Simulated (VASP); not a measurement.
# GaAs (F-43m) in VASP: settings compared

The runs below take GaAs through single point, with PBE0, HF.

Everything below comes from runs of VASP 6.6.1. Logs are shortened: lines on timing, memory, paths and dates and some standing lists are left out, and cuts for length are marked.

**Measured values to compare with.**

From “Evidence of valence band perturbations in GaAsN/GaAs(001): A combined variable-angle spectroscopic ellipsometry and modulated photoreflectance investigation”, 2008, arxiv:0805.2212, for a bulk crystal of GaAs at 300 K: band gap 1.412 ± 0.01 eV (direct).

How close the calculation comes is told below.

### Step 1. The cell of the first run

It takes space group F-43m (No. 216, cubic). Conventional cell: a = 5.658 Å, b = 5.658 Å, c = 5.658 Å, α = 90.00°, β = 90.00°, γ = 90.00°. Within 3.2 Å of Ga (site symmetry -43m) lie 4 As at 2.45 Å. Within 3.2 Å of As (site symmetry -43m) lie 4 Ga at 2.45 Å.

### Step 2. Single point, PBE0

File POSCAR:

```
GaAs
1.0
    0.0000000000      2.8291375013      2.8291375013
    2.8291375013      0.0000000000      2.8291375013
    2.8291375013      2.8291375013      0.0000000000
Ga As
1 1
Direct
    0.0000000000      0.0000000000      0.0000000000
    0.2500000000      0.2500000000      0.2500000000
```

File INCAR.step1:

```
  PREC = Accurate
  ENCUT = 520
  EDIFF = 1E-5
  ISMEAR = 0
  SIGMA = 0.01
  LREAL = F
  LASPH = T
  NELM = 60
  ALGO = Normal
  ISIF = 2
  LWAVE = T
  LCHARG = F
  NBANDS = 16
  GGA = PE
```

File INCAR.step2:

```
  PREC = Accurate
  ENCUT = 520
  EDIFF = 1E-6
  ISMEAR = 0
  SIGMA = 0.01
  LREAL = F
  LASPH = T
  NELM = 60
  ALGO = Normal
  ISIF = 2
  LWAVE = F
  LCHARG = F
  GGA = PE
  LHFCALC = T
  AEXX = 0.25
  PRECFOCK = Normal
  NBANDS = 16
  ISTART = 1
```

File KPOINTS:

```
Automatic mesh
0
Gamma
  6 6 6
```

Potentials or basis: VASP PAW PBE potentials, release 64 (Ga_d, As).

On the command line:

```bash
cat potpaw_PBE.64/Ga_d/POTCAR potpaw_PBE.64/As/POTCAR > POTCAR
cp INCAR.step1 INCAR
mpirun -np 1 vasp_std > vasp.out
cp INCAR.step2 INCAR
mpirun -np 1 vasp_std > vasp.out
```

OUTCAR:

```text
PREC = Accurate
   ENCUT = 520
   EDIFF = 1E-6
   ISMEAR = 0
   LREAL = F
   LASPH = T
   NELM = 60
   ISIF = 2
   GGA = PE
   LHFCALC = T
   AEXX = 0.25
   PRECFOCK = Normal
   ISTART = 1

 ion  position               nearest neighbor table
   1  0.000  0.000  0.000-   2 2.45   2 2.45   2 2.45   2 2.45
   2  0.250  0.250  0.250-   1 2.45   1 2.45   1 2.45   1 2.45

  LATTYP: Found a face centered cubic cell.
 ALAT       =     5.6582750026

  Lattice vectors:

 A1 = (   0.0000000000,   2.8291375013,   2.8291375013)
 A2 = (   2.8291375013,   0.0000000000,   2.8291375013)
 A3 = (   2.8291375013,   2.8291375013,   0.0000000000)

Analysis of symmetry for initial positions (statically):
=====================================================================
 Subroutine PRICEL returns:
 Original cell was already a primitive cell.

 Routine SETGRP: Setting up the symmetry group for a
 face centered cubic supercell.

 Subroutine GETGRP returns: Found 24 space group operations
 (whereof 24 operations were pure point group operations)
 out of a pool of 48 trial point group operations.

The static configuration has the point symmetry T_d .

Analysis of symmetry for dynamics (positions and initial velocities):
=====================================================================
 Subroutine PRICEL returns:
 Original cell was already a primitive cell.

 Routine SETGRP: Setting up the symmetry group for a
 face centered cubic supercell.

 Subroutine GETGRP returns: Found 24 space group operations
 (whereof 24 operations were pure point group operations)
 out of a pool of 48 trial point group operations.

The dynamic configuration has the point symmetry T_d .

 Subroutine INISYM returns: Found 24 space group operations
 (whereof 24 operations are pure point group operations),
 and found     1 'primitive' translations

----------------------------------------------------------------------------------------

                                     Primitive cell

  volume of cell :      45.2889

  direct lattice vectors                    reciprocal lattice vectors
     0.000000000  2.829137501  2.829137501    -0.176732308  0.176732308  0.176732308
     2.829137501  0.000000000  2.829137501     0.176732308 -0.176732308  0.176732308
     2.829137501  2.829137501  0.000000000     0.176732308  0.176732308 -0.176732308

  length of vectors
     4.001004624  4.001004624  4.001004624     0.306109337  0.306109337  0.306109337
[... 79 lines left out ...]
   ISYM   =      3    0-nonsym 1-usesym 2-fastsym
   POTIM  = 0.5000    time-step for ionic-motion
   TEBEG  =    0.0;   TEEND  =   0.0 temperature during run
   PSTRESS=    0.0 pullay stress
   NELECT =      18.0000    total number of electrons
   NUPDOWN=      -1.0000    fix difference up-down
   EMIN   =  10.00;   EMAX   =-10.00  energy-range for DOS
   EFERMI =   0.00;   METHOD = LEGACY
   ISMEAR =     0;   SIGMA  =   0.01  broadening in eV -4-tet -1-fermi 0-gaus
   EFERMI_NEDOS =   21; number of points for ismear=-14 and -15
   IALGO  =     38    algorithm
   IMIX   =      1    mixing-type and parameters
     AMIX     =   0.40;   BMIX     =  1.00
     AMIX_MAG =   1.60;   BMIX_MAG =  1.00
  volume/ion in A,a.u.               =      22.64       152.81
  Fermi-wavevector in a.u.,A,eV,Ry     =   1.203654  2.274576 19.711884  1.448783
  Thomas-Fermi vector in A             =   2.339401
   LORBIT       =      0    0 simple, 1 ext, 2 COOP (PROOUT), +10 PAW based schemes
   GGA     = PE    functional components
   LHFCALC =     T    Hartree Fock is set to
   PRECFOCK=normal    Normal, Fast or Accurate (Low or Medium for compatibility)
   ENCUT4O =  -1.0   cutoff for four orbital integrals eV
   NKREDX  =     1    reduce k-point grid by
   NKREDY  =     1    reduce k-point grid by
   NKREDZ  =     1    reduce k-point grid by
   AEXX    =    0.2500 exact exchange contribution
   HFSCREEN=    0.0000 screening length (either q_TF or 0.3 A-1)
   HFSCREENC=   0.0000 screening length for correlation (either q_TF or 0.3 A-1)
   ENCUTFOCK=  -1.0 apply spherical cutoff to Coloumb kernel
   IVDW    =     0    specifies the selected vdW correction
   LEPSILON=     F    determine dielectric tensor
   LRPA    =     F    only Hartree local field effects (RPA)
 non-spin polarized calculation
 Gauss-broadening in eV      SIGMA  =   0.01
  energy-cutoff  :      520.00
  volume of cell :       45.29
 maximum number of plane-waves:      1243
 NGX is ok and might be reduce to    30

 number of electron      17.9999993 magnetization

 Free energy of the ion-electron system (eV)
  ---------------------------------------------------
  ext. energy  EPLUGINS =         0.00000000
  ---------------------------------------------------
  free energy    TOTEN  =       -10.72850125 eV

  energy without entropy =      -10.72850125  energy(sigma->0) =      -10.72850125

 E-fermi :   3.2482     XC(G=0):  -7.5736

 val. band max:        3.1519266535   @ k =   0.0000   0.0000   0.0000
 cond. band min:       5.1734257680   @ k =   0.0000   0.0000   0.0000
 fundamental gap:      2.0214991145
 Fermi energy:         3.2482032939

 k-point     1 :       0.0000    0.0000    0.0000
  band No.  band energies     occupation
      1     -14.2904      2.00000
      2     -14.2904      2.00000
      3     -14.2904      2.00000
      4     -14.2100      2.00000
      5     -14.2100      2.00000
      6     -10.8939      2.00000
[... 281 lines left out ...]
      3     -14.2489      2.00000
      4     -14.2240      2.00000
      5     -14.2042      2.00000
      6      -8.1107      2.00000
[... 8 lines left out ...]
     15      17.3175      0.00000
     16      18.3657      0.00000

------------------------ aborting loop because EDIFF is reached ----------------------------------------

  FORCE on cell =-STRESS in cart. coord.  units (eV):
  Direction    XX          YY          ZZ          XY          YZ          ZX
  --------------------------------------------------------------------------------------
  -------------------------------------------------------------------------------------
  Total        0.1633263      0.1633263      0.1633263      0.0000000      0.0000000      0.0000000
  in kB        5.7779596      5.7779596      5.7779596      0.0000000      0.0000000      0.0000000
  external PRESSURE =       5.7779596 kB  Pullay stress =       0.0000000 kB

 VOLUME and BASIS-vectors are now :
 -----------------------------------------------------------------------------
  energy-cutoff  :      520.00
  volume of cell :       45.29
      direct lattice vectors                 reciprocal lattice vectors
     0.000000000  2.829137501  2.829137501    -0.176732308  0.176732308  0.176732308
     2.829137501  0.000000000  2.829137501     0.176732308 -0.176732308  0.176732308
     2.829137501  2.829137501  0.000000000     0.176732308  0.176732308 -0.176732308

 POSITION                                       TOTAL-FORCE (eV/Angst)
 -----------------------------------------------------------------------------------
      0.00000      0.00000      0.00000        -0.000000     -0.000000     -0.000000
      1.41457      1.41457      1.41457         0.000000      0.000000      0.000000
 -----------------------------------------------------------------------------------
    total drift:                               -0.000045     -0.000043     -0.000034

  FREE ENERGIE OF THE ION-ELECTRON SYSTEM (eV)
  ---------------------------------------------------
  free  energy   TOTEN  =       -10.7285012454 eV

  energy  without entropy=      -10.7285012454  energy(sigma->0) =      -10.72850125
```

OUTCAR.step1:

```text
PREC = Accurate
   ENCUT = 520
   EDIFF = 1E-5
   ISMEAR = 0
   LREAL = F
   LASPH = T
[... 514 lines left out ...]
 -----------------------------------------------------------------------------------
      0.00000      0.00000      0.00000        -0.000000      0.000000     -0.000000
      1.41457      1.41457      1.41457         0.000000     -0.000000      0.000000
 -----------------------------------------------------------------------------------
    total drift:                                0.000002      0.000002      0.000002

  FREE ENERGIE OF THE ION-ELECTRON SYSTEM (eV)
  ---------------------------------------------------
  free  energy   TOTEN  =        -8.2293129601 eV

  energy  without entropy=       -8.2293129601  energy(sigma->0) =       -8.22931296
```

Wall time 31 min (1 thread of Intel Xeon Platinum 8488C (Sapphire Rapids), shared host); peak memory 0.19 GiB.

Results:

* Free energy: -10.7285 eV
* Pressure: 0.6 GPa
* Band gap on the k mesh: 2.02 eV

Caveat: the PAW data sets were made with another functional, which shifts forces and pressure a little.

### Step 3. Single point, HF

POSCAR is that of step 2.

File INCAR.step1:

```
SYSTEM = GaAs
PREC     = Accurate       ! precision mode
ENCUT    = 520            ! plane-wave cutoff, eV
EDIFF    = 1E-5           ! SCF threshold, eV
ISMEAR   = 0              ! smearing method
SIGMA    = 0.01           ! smearing width, eV
LREAL    = .FALSE.        ! projectors in reciprocal space
LASPH    = .TRUE.         ! aspherical terms in the spheres
NELM     = 80             ! most SCF steps
ALGO     = Normal         ! electronic algorithm
ISIF     = 2              ! what is computed and relaxed
LWAVE    = .TRUE.         ! write WAVECAR
LCHARG   = .FALSE.        ! write CHGCAR
NBANDS   = 16             ! bands
GGA      = PE             ! functional
```

File INCAR.step2:

```
SYSTEM = GaAs
PREC     = Accurate       ! precision mode
ENCUT    = 520            ! plane-wave cutoff, eV
EDIFF    = 1E-7           ! SCF threshold, eV
ISMEAR   = 0              ! smearing method
SIGMA    = 0.01           ! smearing width, eV
LREAL    = .FALSE.        ! projectors in reciprocal space
LASPH    = .TRUE.         ! aspherical terms in the spheres
NELM     = 80             ! most SCF steps
ALGO     = Normal         ! electronic algorithm
ISIF     = 2              ! what is computed and relaxed
LWAVE    = .FALSE.        ! write WAVECAR
LCHARG   = .FALSE.        ! write CHGCAR
GGA      = PE             ! functional
LHFCALC  = .TRUE.         ! exact exchange
AEXX     = 1.0            ! exact-exchange fraction
ALDAC    = 0.0          
AGGAC    = 0.0          
PRECFOCK = Normal       
NBANDS   = 16             ! bands
ISTART   = 1
```

File KPOINTS:

```
regular mesh
0
G
  6 6 6
  0 0 0
```

Potentials or basis: VASP PAW PBE potentials, release 64 (Ga_d, As).

On the command line:

```bash
cat potpaw_PBE.64/Ga_d/POTCAR potpaw_PBE.64/As/POTCAR > POTCAR
cp INCAR.step1 INCAR
mpirun -np 1 vasp_std > vasp.out
cp INCAR.step2 INCAR
mpirun -np 1 vasp_std > vasp.out
```

Run time: 56 min. Hardware: 1 thread of Intel Xeon Platinum 8488C (Sapphire Rapids), shared host; peak memory 0.19 GiB.

The run converged. Its results:

| Quantity | Value |
| --- | --- |
| Free energy | -16.3096 eV |
| Pressure | 3.2 GPa |
| Band gap on the k mesh | 7.27 eV (least direct gap 7.56 eV) |

Levels at points of the mesh, in eV from the valence-band top:
```tsv
k point	band 5	band 6	band 7	band 8	band 9	band 10	band 11	band 12	band 13	band 14
(0.00, 0.00, 0.00)	-25.03	-17.65	0.00	0.00	0.00	7.56	10.29	10.29	10.29	14.98
(0.50, 0.00, 0.00)	-25.03	-15.27	-8.81	-1.47	-1.47	7.46	11.25	11.25	14.69	18.41
(0.50, 0.50, 0.00)	-25.02	-14.24	-8.96	-3.53	-3.53	7.27	7.73	18.84	18.84	19.36
```

Caveat: the cell stands under pressure; the PAW data sets were made with another functional, which shifts forces and pressure a little. A k mesh can miss the band edges.

### Step 4. Comparison with measurements

Step 2. Against the measured gap of GaAs, 1.412 eV (direct; 300 K; “Evidence of valence band perturbations in GaAsN/GaAs(001): A combined variable-angle spectroscopic ellipsometry and modulated photoreflectance investigation”, 2008, arxiv:0805.2212), the calculated 2.02 eV is off by +0.61 eV. 3 values of this kind are on record (1.412 to 1.51 eV); this one was drawn at random among those near their median, those with a stated uncertainty first. Spin-orbit coupling on As, Ga is left out. The value is that of PBE0 on a finite k mesh, which can miss the band edges, without temperature or zero-point motion.
